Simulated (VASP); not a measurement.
# CdH2O2 (P-3m1) in VASP: single point with PBEsol

Aim: the single point of CdH2O2 with PBEsol.

Everything below comes from runs of VASP 6.6.1. Logs are shortened: lines on timing, memory, paths and dates and some standing lists are left out, and cuts for length are marked.

## 1. The cell of the first run

It takes space group P-3m1 (No. 164, trigonal). Conventional cell: a = 3.516 Å, b = 3.516 Å, c = 4.643 Å, α = 90.00°, β = 90.00°, γ = 120.00°. Within 3.1 Å of Cd (site symmetry -3m) lie 6 O at 2.32 Å and 6 H at 2.91 Å. H (site symmetry 3m) has 1 O at 0.97 Å within 1.3 Å. Within 1.3 Å of O (site symmetry 3m) lie 1 H at 0.97 Å.

## 2. Single point, PBEsol

The input, INCAR:

```
PREC = Accurate
ENCUT = 700
EDIFF = 1E-6
ISMEAR = 0
SIGMA = 0.05
LREAL = False
LASPH = True
NELM = 120
ALGO = Normal
ISIF = 2
LWAVE = False
LCHARG = True
GGA = PS
LELF = True
LVHAR = True
NBANDS = 25
GGA_COMPAT = False
```

The input, KPOINTS:

```
Automatic mesh
0
Gamma
  12 12 8
```

The input, POSCAR:

```
CdH2O2
1.0
    3.5155259648      0.0000000000      0.0000000000
   -1.7577629824      3.0445347931      0.0000000000
    0.0000000000      0.0000000000      4.6429792900
Cd H O
1 2 2
Direct
    0.0000000000      0.0000000000      0.0000000000
    0.6666666667      0.3333333333      0.5509607200
    0.3333333333      0.6666666667      0.4490392800
    0.6666666667      0.3333333333      0.7593720000
    0.3333333333      0.6666666667      0.2406280000
```

Potentials or basis: VASP PAW PBE potentials, release 64 (Cd_sv_GW, H, O).

Run with:

```console
cat potpaw_PBE.64/Cd_sv_GW/POTCAR potpaw_PBE.64/H/POTCAR potpaw_PBE.64/O/POTCAR > POTCAR
mpirun -np 1 vasp_std > vasp.out
```

OUTCAR:

```text
PREC = Accurate
   ENCUT = 700
   EDIFF = 1E-6
   ISMEAR = 0
   LREAL = False
   LASPH = True
   NELM = 120
   ISIF = 2
   GGA = PS

 ion  position               nearest neighbor table
   1  0.000  0.000  0.000-   4 2.32   5 2.32   5 2.32   4 2.32   4 2.32   5 2.32
   2  0.667  0.333  0.551-   4 0.97
   3  0.333  0.667  0.449-   5 0.97
   4  0.667  0.333  0.759-   2 0.97   1 2.32   1 2.32   1 2.32
   5  0.333  0.667  0.241-   3 0.97   1 2.32   1 2.32   1 2.32

  LATTYP: Found a hexagonal cell.
 ALAT       =     3.5155259648
 C/A-ratio  =     1.3207068690

  Lattice vectors:

 A1 = (   3.5155259648,   0.0000000000,   0.0000000000)
 A2 = (  -1.7577629824,   3.0445347931,   0.0000000000)
 A3 = (   0.0000000000,   0.0000000000,   4.6429792900)

Analysis of symmetry for initial positions (statically):
=====================================================================
 Subroutine PRICEL returns:
 Original cell was already a primitive cell.

 Routine SETGRP: Setting up the symmetry group for a
 hexagonal supercell.

 Subroutine GETGRP returns: Found 12 space group operations
 (whereof 12 operations were pure point group operations)
 out of a pool of 24 trial point group operations.

The static configuration has the point symmetry D_3d.

Analysis of symmetry for dynamics (positions and initial velocities):
=====================================================================
 Subroutine PRICEL returns:
 Original cell was already a primitive cell.

 Routine SETGRP: Setting up the symmetry group for a
 hexagonal supercell.

 Subroutine GETGRP returns: Found 12 space group operations
 (whereof 12 operations were pure point group operations)
 out of a pool of 24 trial point group operations.

The dynamic configuration has the point symmetry D_3d.

 Subroutine INISYM returns: Found 12 space group operations
 (whereof 12 operations are pure point group operations),
 and found     1 'primitive' translations

----------------------------------------------------------------------------------------

                                     Primitive cell

  volume of cell :      49.6945

  direct lattice vectors                    reciprocal lattice vectors
     3.515525965  0.000000000  0.000000000     0.284452457  0.164228703  0.000000000
    -1.757762982  3.044534793  0.000000000     0.000000000  0.328457406  0.000000000
     0.000000000  0.000000000  4.642979290     0.000000000  0.000000000  0.215378949

  length of vectors
     3.515525965  3.515525965  4.642979290     0.328457406  0.328457406  0.215378949

  position of ions in fractional coordinates (direct lattice)
     0.000000000  0.000000000  0.000000000
     0.666666667  0.333333333  0.550960720
     0.333333333  0.666666667  0.449039280
     0.666666667  0.333333333  0.759372000
     0.333333333  0.666666667  0.240628000

  ion indices of the primitive-cell ions
   primitive index   ion index
                 1           1
                 2           2
                 3           3
                 4           4
                 5           5

----------------------------------------------------------------------------------------

 KPOINTS: Automatic mesh

Automatic generation of k-mesh.
 Grid dimensions read from file:
 generate k-points for:   12   12    8

 Generating k-lattice:

  Cartesian coordinates                     Fractional coordinates (reciprocal lattice)
     0.023704371  0.013685725  0.000000000     0.083333333  0.000000000  0.000000000
     0.000000000  0.027371450  0.000000000     0.000000000  0.083333333  0.000000000
     0.000000000  0.000000000  0.026922369     0.000000000  0.000000000  0.125000000

  Length of vectors
     0.027371450  0.027371450  0.026922369

  Shift w.r.t. Gamma in fractional coordinates (k-lattice)
     0.000000000  0.000000000  0.000000000

 Subroutine IBZKPT returns following result:
 ===========================================

 Found    131 irreducible k-points:

 Following reciprocal coordinates:
            Coordinates               Weight
  0.000000  0.000000  0.000000      1.000000
  0.083333  0.000000  0.000000      6.000000
  0.166667  0.000000  0.000000      6.000000
  0.250000  0.000000  0.000000      6.000000
  0.333333  0.000000  0.000000      6.000000
  0.416667  0.000000  0.000000      6.000000
[... 16 lines left out ...]
  0.166667  0.000000  0.125000      6.000000
  0.000000  0.166667  0.125000      6.000000
 [... further k-points ...]
   k-points           NKPTS =    131   k-points in BZ     NKDIM =    131   number of bands    NBANDS=     25
   number of dos      NEDOS =    301   number of ions     NIONS =      5
   total plane-waves  NPLWV =  36000
   dimension x,y,z NGX =    30 NGY =   30 NGZ =   40
   dimension x,y,z NGXF=    60 NGYF=   60 NGZF=   80
   ions per type =               1   2   2
   NGX,Y,Z   is equivalent  to a cutoff of  14.19, 14.19, 14.32 a.u.
   NGXF,Y,Z  is equivalent  to a cutoff of  28.37, 28.37, 28.64 a.u.
 SYSTEM =  unknown system
   PREC   = accura    normal or accurate (medium, high low for compatibility)
   ISTART =      0    job   : 0-new  1-cont  2-samecut
   ICHARG =      2    charge: 1-file 2-atom 10-const
   ISPIN  =      1    spin polarized calculation?
   LNONCOLLINEAR =      F non collinear calculations
   LSORBIT =      F    spin-orbit coupling
   LASPH  =      T    aspherical Exc in radial PAW
   ENCUT  =  700.0 eV  51.45 Ry    7.17 a.u.   7.58  7.58 10.02*2*pi/ulx,y,z
   NELM   =    120;   NELMIN=  2; NELMDL= -5     # of ELM steps
   EDIFF  = 0.1E-05   stopping-criterion for ELM
   LREAL  =      F    real-space projection
   EDIFFG = 0.1E-04   stopping-criterion for IOM
   NSW    =      0    number of steps for IOM
   IBRION =     -1    ionic relax: 0-MD 1-quasi-New 2-CG
   NFREE  =      0    steps in history (QN), initial steepest desc. (CG)
   ISIF   =      2    stress and relaxation
   ISYM   =      2    0-nonsym 1-usesym 2-fastsym
   POTIM  = 0.5000    time-step for ionic-motion
   TEBEG  =    0.0;   TEEND  =   0.0 temperature during run
   PSTRESS=    0.0 pullay stress
   NELECT =      34.0000    total number of electrons
   NUPDOWN=      -1.0000    fix difference up-down
   EMIN   =  10.00;   EMAX   =-10.00  energy-range for DOS
   EFERMI =   0.00;   METHOD = LEGACY
   ISMEAR =     0;   SIGMA  =   0.05  broadening in eV -4-tet -1-fermi 0-gaus
   EFERMI_NEDOS =   21; number of points for ismear=-14 and -15
   IALGO  =     38    algorithm
   IMIX   =      4    mixing-type and parameters
     AMIX     =   0.40;   BMIX     =  1.00
     AMIX_MAG =   1.60;   BMIX_MAG =  1.00
  volume/ion in A,a.u.               =       9.94        67.07
  Fermi-wavevector in a.u.,A,eV,Ry     =   1.442553  2.726030 28.313172  2.080959
  Thomas-Fermi vector in A             =   2.561060
   LORBIT       =      0    0 simple, 1 ext, 2 COOP (PROOUT), +10 PAW based schemes
   GGA     = PS    functional components
   LHFCALC =     F    Hartree Fock is set to
   AEXX    =    0.0000 exact exchange contribution
   IVDW    =     0    specifies the selected vdW correction
   LEPSILON=     F    determine dielectric tensor
   LRPA    =     F    only Hartree local field effects (RPA)
 non-spin polarized calculation
 Gauss-broadening in eV      SIGMA  =   0.05
  energy-cutoff  :      700.00
  volume of cell :       49.69
 maximum number of plane-waves:      2116
   NGX = 15   NGY = 15   NGZ = 21

 number of electron      34.0000007 magnetization

 Free energy of the ion-electron system (eV)
  ---------------------------------------------------
  ext. energy  EPLUGINS =         0.00000000
  ---------------------------------------------------
  free energy    TOTEN  =       -23.59913536 eV

  energy without entropy =      -23.59913536  energy(sigma->0) =      -23.59913536

 E-fermi :   1.8302     XC(G=0): -10.3372

 val. band max:        1.4196881083   @ k =   0.5000   0.0000   0.0000
 cond. band min:       3.0351454947   @ k =   0.0000   0.0000   0.0000
 fundamental gap:      1.6154573864
 Fermi energy:         1.8302181644

 k-point     1 :       0.0000    0.0000    0.0000
  band No.  band energies     occupation
      1     -98.1553      2.00000
      2     -59.3089      2.00000
      3     -59.2556      2.00000
      4     -59.2556      2.00000
      5     -17.0839      2.00000
      6     -16.0599      2.00000
[... 17 lines left out ...]
     24      16.1491      0.00000
     25      18.5707      0.00000

 k-point     2 :       0.0833    0.0000    0.0000
  band No.  band energies     occupation
      1     -98.1553      2.00000
      2     -59.3088      2.00000
      3     -59.2560      2.00000
      4     -59.2557      2.00000
      5     -17.0566      2.00000
      6     -16.0709      2.00000
[... 17 lines left out ...]
     24      16.4939      0.00000
     25      18.3499      0.00000

 k-point     3 :       0.1667    0.0000    0.0000
  band No.  band energies     occupation
      1     -98.1552      2.00000
      2     -59.3087      2.00000
      3     -59.2571      2.00000
      4     -59.2560      2.00000
      5     -16.9792      2.00000
      6     -16.1028      2.00000
[... 17 lines left out ...]
     24      16.4602      0.00000
     25      17.5444      0.00000

 k-point     4 :       0.2500    0.0000    0.0000
  band No.  band energies     occupation
      1     -98.1551      2.00000
      2     -59.3085      2.00000
      3     -59.2586      2.00000
      4     -59.2564      2.00000
      5     -16.8645      2.00000
      6     -16.1532      2.00000
[... 17 lines left out ...]
     24      15.3652      0.00000
     25      16.7589      0.00000
[... 477 lines left out ...]
 k-point    22 :       0.0000    0.0833    0.1250
  band No.  band energies     occupation
      1     -98.1553      2.00000
      2     -59.3088      2.00000
      3     -59.2560      2.00000
      4     -59.2557      2.00000
      5     -17.0257      2.00000
      6     -16.1085      2.00000
[... 17 lines left out ...]
     24      17.1059      0.00000
     25      18.3363      0.00000

 k-point    23 :       0.1667    0.0000    0.1250
  band No.  band energies     occupation
      1     -98.1552      2.00000
      2     -59.3087      2.00000
      3     -59.2571      2.00000
      4     -59.2560      2.00000
      5     -16.9494      2.00000
      6     -16.1379      2.00000
[... 17 lines left out ...]
     24      16.3256      0.00000
     25      17.2611      0.00000

 k-point    24 :       0.0000    0.1667    0.1250
  band No.  band energies     occupation
      1     -98.1552      2.00000
      2     -59.3087      2.00000
      3     -59.2571      2.00000
      4     -59.2560      2.00000
      5     -16.9535      2.00000
      6     -16.1320      2.00000
[... 17 lines left out ...]
     24      16.9285      0.00000
     25      17.5886      0.00000

 [... further k-points ...]
[... 5 lines left out ...]
  --------------------------------------------------------------------------------------
  -------------------------------------------------------------------------------------
  Total       -0.5582241     -0.5582241      0.5911794      0.0000000      0.0000000      0.0000000
  in kB      -17.9974577    -17.9974577     19.0599562      0.0000000      0.0000000      0.0000000
  external PRESSURE =      -5.6449864 kB  Pullay stress =       0.0000000 kB

 VOLUME and BASIS-vectors are now :
 -----------------------------------------------------------------------------
  energy-cutoff  :      700.00
  volume of cell :       49.69
      direct lattice vectors                 reciprocal lattice vectors
     3.515525965  0.000000000  0.000000000     0.284452457  0.164228703  0.000000000
    -1.757762982  3.044534793  0.000000000     0.000000000  0.328457406  0.000000000
     0.000000000  0.000000000  4.642979290     0.000000000  0.000000000  0.215378949

 POSITION                                       TOTAL-FORCE (eV/Angst)
 -----------------------------------------------------------------------------------
      0.00000      0.00000      0.00000         0.000000     -0.000000      0.000000
      1.75776      1.01484      2.55810         0.000000     -0.000000     -0.614515
     -0.00000      2.02969      2.08488         0.000000     -0.000000      0.614515
      1.75776      1.01484      3.52575        -0.000000      0.000000      0.772407
     -0.00000      2.02969      1.11723         0.000000     -0.000000     -0.772407
 -----------------------------------------------------------------------------------
    total drift:                                0.000000     -0.000000     -0.000000

  FREE ENERGIE OF THE ION-ELECTRON SYSTEM (eV)
  ---------------------------------------------------
  free  energy   TOTEN  =       -23.5991353631 eV

  energy  without entropy=      -23.5991353631  energy(sigma->0) =      -23.59913536
```

It took 2.2 min on 1 thread of AMD EPYC 9R45 (Zen 5), shared host; peak memory 0.37 GiB.

Results:

```yaml
Free_energy: -23.5991 eV
Pressure: -0.6 GPa
Largest_force: 0.772 eV/Å
Band_gap_on_the_k_mesh: 1.62 eV (least direct gap 1.96 eV)
```

Forces in eV/Å, atoms in the order of the input:
```
Cd   0.000  0.000  0.000
H    0.000  0.000 -0.615
H    0.000  0.000  0.615
O    0.000  0.000  0.772
O    0.000  0.000 -0.772
```

Caveat: the PAW data sets were made with another functional, which shifts forces and pressure a little. A k mesh can miss the band edges.
